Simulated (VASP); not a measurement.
# PtSe2 in VASP: single point with PBE+D4

Aim: the single point of PtSe2 with PBE+D4.

Everything below comes from runs of VASP 6.6.1. Logs are shortened: lines on timing, memory, paths and dates and some standing lists are left out, and cuts for length are marked.

## 1. The cell of the first run

The cell holds a sheet with vacuum, 3 atoms: a = 3.730 Å, b = 3.730 Å, c = 16.620 Å, α = 90.00°, β = 90.00°, γ = 120.00°.

## 2. Single point, PBE+D4

Contents of INCAR:

```
  PREC = Accurate
  ENCUT = 400
  EDIFF = 1E-6
  ISMEAR = 0
  SIGMA = 0.03
  LREAL = False
  LASPH = True
  NELM = 120
  ALGO = Normal
  ISIF = 2
  LWAVE = False
  LCHARG = False
  LDIPOL = True
  IDIPOL = 3
  DIPOL = 0.5 0.5 0.500
  GGA = PE
  IVDW = 13
  NBANDS = 18
  GGA_COMPAT = False
  NELMDL = -8
```

Contents of KPOINTS:

```
regular mesh
0
Gamma
  12 12 1
```

Contents of POSCAR:

```
PtSe2
1.0
    3.7300000000      0.0000000000      0.0000000000
   -1.8650000000      3.2302747561      0.0000000000
    0.0000000000      0.0000000000     16.6200000000
Se Pt
2 1
Direct
    0.3333330000      0.6666670000      0.4211793020
    0.6666670000      0.3333330000      0.5788206980
    0.0000000000      0.0000000000      0.5000000000
```

Potentials or basis: VASP PAW PBE potentials, release 64 (Se, Pt).

Run with:

```sh
cat potpaw_PBE.64/Se/POTCAR potpaw_PBE.64/Pt/POTCAR > POTCAR
mpirun -np 1 vasp_std > vasp.out
```

OUTCAR:

```text
PREC = Accurate
   ENCUT = 400
   EDIFF = 1E-6
   ISMEAR = 0
   LREAL = False
   LASPH = True
   NELM = 120
   ISIF = 2
   GGA = PE
   IVDW = 13
   NELMDL = -8

 ion  position               nearest neighbor table
   1  0.333  0.667  0.421-   3 2.52   3 2.52   3 2.52
   2  0.667  0.333  0.579-   3 2.52   3 2.52   3 2.52
   3  0.000  0.000  0.500-   1 2.52   2 2.52   1 2.52   2 2.52   2 2.52   1 2.52

  LATTYP: Found a hexagonal cell.
 ALAT       =     3.7300000000
 C/A-ratio  =     4.4557640751

  Lattice vectors:

 A1 = (   3.7300000000,   0.0000000000,   0.0000000000)
 A2 = (  -1.8650000000,   3.2302747561,   0.0000000000)
 A3 = (   0.0000000000,   0.0000000000,  16.6200000000)

Analysis of symmetry for initial positions (statically):
=====================================================================
 Subroutine PRICEL returns:
 Original cell was already a primitive cell.

 Routine SETGRP: Setting up the symmetry group for a
 hexagonal supercell.

 Subroutine GETGRP returns: Found 12 space group operations
 (whereof 12 operations were pure point group operations)
 out of a pool of 24 trial point group operations.

The static configuration has the point symmetry D_3d.

Analysis of symmetry for dynamics (positions and initial velocities):
=====================================================================
 Subroutine PRICEL returns:
 Original cell was already a primitive cell.

 Routine SETGRP: Setting up the symmetry group for a
 hexagonal supercell.

 Subroutine GETGRP returns: Found 12 space group operations
 (whereof 12 operations were pure point group operations)
 out of a pool of 24 trial point group operations.

The dynamic configuration has the point symmetry D_3d.

 Subroutine INISYM returns: Found 12 space group operations
 (whereof 12 operations are pure point group operations),
 and found     1 'primitive' translations

----------------------------------------------------------------------------------------

                                     Primitive cell

  volume of cell :     200.2531

  direct lattice vectors                    reciprocal lattice vectors
     3.730000000  0.000000000  0.000000000     0.268096515  0.154785595  0.000000000
    -1.865000000  3.230274756  0.000000000     0.000000000  0.309571190  0.000000000
     0.000000000  0.000000000 16.620000000     0.000000000  0.000000000  0.060168472

  length of vectors
     3.730000000  3.730000000 16.620000000     0.309571190  0.309571190  0.060168472
[... 76 lines left out ...]
   NELM   =    120;   NELMIN=  2; NELMDL= -8     # of ELM steps
   EDIFF  = 0.1E-05   stopping-criterion for ELM
   LREAL  =      F    real-space projection
[... 7 lines left out ...]
   TEBEG  =    0.0;   TEEND  =   0.0 temperature during run
   PSTRESS=    0.0 pullay stress
   NELECT =      22.0000    total number of electrons
   NUPDOWN=      -1.0000    fix difference up-down
   EMIN   =  10.00;   EMAX   =-10.00  energy-range for DOS
   EFERMI =   0.00;   METHOD = LEGACY
   ISMEAR =     0;   SIGMA  =   0.03  broadening in eV -4-tet -1-fermi 0-gaus
   EFERMI_NEDOS =   21; number of points for ismear=-14 and -15
   IALGO  =     38    algorithm
   IMIX   =      4    mixing-type and parameters
     AMIX     =   0.40;   BMIX     =  1.00
     AMIX_MAG =   1.60;   BMIX_MAG =  1.00
  volume/ion in A,a.u.               =      66.75       450.46
  Fermi-wavevector in a.u.,A,eV,Ry     =   0.784072  1.481681  8.364439  0.614769
  Thomas-Fermi vector in A             =   1.888130
   LORBIT       =      0    0 simple, 1 ext, 2 COOP (PROOUT), +10 PAW based schemes
   GGA     = PE    functional components
   LHFCALC =     F    Hartree Fock is set to
   AEXX    =    0.0000 exact exchange contribution
   IVDW    =    13    specifies the selected vdW correction
   LEPSILON=     F    determine dielectric tensor
   LRPA    =     F    only Hartree local field effects (RPA)
 non-spin polarized calculation
 Gauss-broadening in eV      SIGMA  =   0.03
  energy-cutoff  :      400.00
  volume of cell :      200.25
 maximum number of plane-waves:      3666
   NGX = 13   NGY = 13   NGZ = 55

 dipolmoment           0.000000      0.000000     -0.000000 electrons x Angstroem

 number of electron      21.9999988 magnetization

 dipolmoment           0.000000      0.000000      0.000000 electrons x Angstroem

 Free energy of the ion-electron system (eV)
  ---------------------------------------------------
  ext. energy  EPLUGINS =         0.00000000
  ---------------------------------------------------
  free energy    TOTEN  =       -14.29319049 eV

  energy without entropy =      -14.29319049  energy(sigma->0) =      -14.29319049

 E-fermi :  -2.1696     XC(G=0):  -4.0252

 val. band max:       -2.3314653598   @ k =   0.0833   0.0000   0.0000
 cond. band min:      -0.9365289071   @ k =   0.2500   0.0000   0.0000
 fundamental gap:      1.3949364527
 Fermi energy:        -2.1696422679

 k-point     1 :       0.0000    0.0000    0.0000
  band No.  band energies     occupation
      1     -16.3137      2.00000
      2     -14.5228      2.00000
      3      -7.3983      2.00000
      4      -7.3983      2.00000
      5      -7.3775      2.00000
      6      -5.1576      2.00000
[... 376 lines left out ...]
      5      -7.1682      2.00000
      6      -5.7449      2.00000
[... 10 lines left out ...]
     17       6.4626      0.00000
     18       6.6135      0.00000

------------------------ aborting loop because EDIFF is reached ----------------------------------------

 vacuum level on the upper side and lower side of the slab       (xc-potential included)        -0.173        -0.173

  DFT-D4 for vdW energy calculation

  Edisp (eV):   -1.00651

  FORCE on cell =-STRESS in cart. coord.  units (eV):
  Direction    XX          YY          ZZ          XY          YZ          ZX
  --------------------------------------------------------------------------------------
  -------------------------------------------------------------------------------------
  Total      -0.53715    -0.53715    -0.04793    -0.00000     0.00000    -0.00000
  in kB      -4.29763    -4.29763    -0.38351    -0.00000     0.00000    -0.00000
  external pressure =       -2.99 kB  Pullay stress =        0.00 kB

 VOLUME and BASIS-vectors are now :
 -----------------------------------------------------------------------------
  energy-cutoff  :      400.00
  volume of cell :      200.25
      direct lattice vectors                 reciprocal lattice vectors
     3.730000000  0.000000000  0.000000000     0.268096515  0.154785595  0.000000000
    -1.865000000  3.230274756  0.000000000     0.000000000  0.309571190  0.000000000
     0.000000000  0.000000000 16.620000000     0.000000000  0.000000000  0.060168472

 POSITION                                       TOTAL-FORCE (eV/Angst)
 -----------------------------------------------------------------------------------
     -0.00000      2.15352      7.00000        -0.000000      0.000000      0.013138
      1.86500      1.07676      9.62000         0.000000     -0.000000     -0.013138
      0.00000      0.00000      8.31000         0.000000      0.000000      0.000000
 -----------------------------------------------------------------------------------
    total drift:                                0.000000      0.000000      0.000000

  FREE ENERGIE OF THE ION-ELECTRON SYSTEM (eV)
  ---------------------------------------------------
  free  energy   TOTEN  =       -15.2996960519 eV

  energy  without entropy=      -15.2996960519  energy(sigma->0) =      -15.29969605

 vacuum level on the upper side and lower side of the slab         3.278         3.278
```

OSZICAR:

```text
N       E                     dE             d eps       ncg     rms          rms(c)
DAV:   1     0.136210109219E+03    0.13621E+03   -0.69755E+03   684   0.756E+02
DAV:   2    -0.385824711286E+01   -0.14007E+03   -0.13471E+03   970   0.163E+02
DAV:   3    -0.149652735279E+02   -0.11107E+02   -0.11034E+02   830   0.542E+01
[... 16 lines left out ...]
DAV:  20    -0.142931723351E+02   -0.76866E-05   -0.11450E-06   694   0.848E-03    0.273E-03
DAV:  21    -0.142931835090E+02   -0.11174E-04   -0.12374E-06   642   0.533E-03    0.328E-03
DAV:  22    -0.142931857647E+02   -0.22557E-05   -0.64974E-08   712   0.148E-03    0.226E-03
DAV:  23    -0.142931898655E+02   -0.41008E-05   -0.20450E-07   586   0.190E-03    0.554E-04
DAV:  24    -0.142931904896E+02   -0.62409E-06   -0.13248E-08   682   0.624E-04
   1 F= -.15299696E+02 E0= -.15299696E+02  d E =-.186206E-15
```

stdout:

```text
POSCAR found type information on POSCAR SePt
 POSCAR found :  2 types and       3 ions
 scaLAPACK will be used
 LDA part: xc-table for (Slater+PW92), standard interpolation
 POSCAR, INCAR and KPOINTS ok, starting setup
 FFT: planning ... GRIDC
 FFT: planning ... GRID_SOFT
 FFT: planning ... GRID
 WAVECAR not read
 entering main loop
```

It took 1.8 min on 1 thread of Intel Xeon 8481C, shared host; peak memory 0.25 GiB.

Results:

- Free energy: -15.2997 eV
- Largest force: 0.013 eV/Å
- Band gap on the k mesh: 1.40 eV (least direct gap 1.61 eV)
- Dispersion energy per atom: -0.336 eV

Forces in eV/Å, atoms in the order of the input:
```
Se   0.000  0.000  0.013
Se   0.000  0.000 -0.013
Pt   0.000  0.000  0.000
```

Levels at points of the mesh, in eV from the valence-band top:
```
           k point  band 7  band 8  band 9  band 10  band 11  band 12  band 13  band 14  band 15  band 16
(0.00, 0.00, 0.00)   -2.83   -1.22   -0.59     0.00     0.00     2.97     2.97     4.52     5.31     5.67
(0.50, 0.00, 0.00)   -2.29   -2.28   -1.94    -1.81    -1.38     2.40     2.72     4.71     6.20     7.66
```

Caveat: spin-orbit coupling is left out, which moves the levels of the heavy elements.
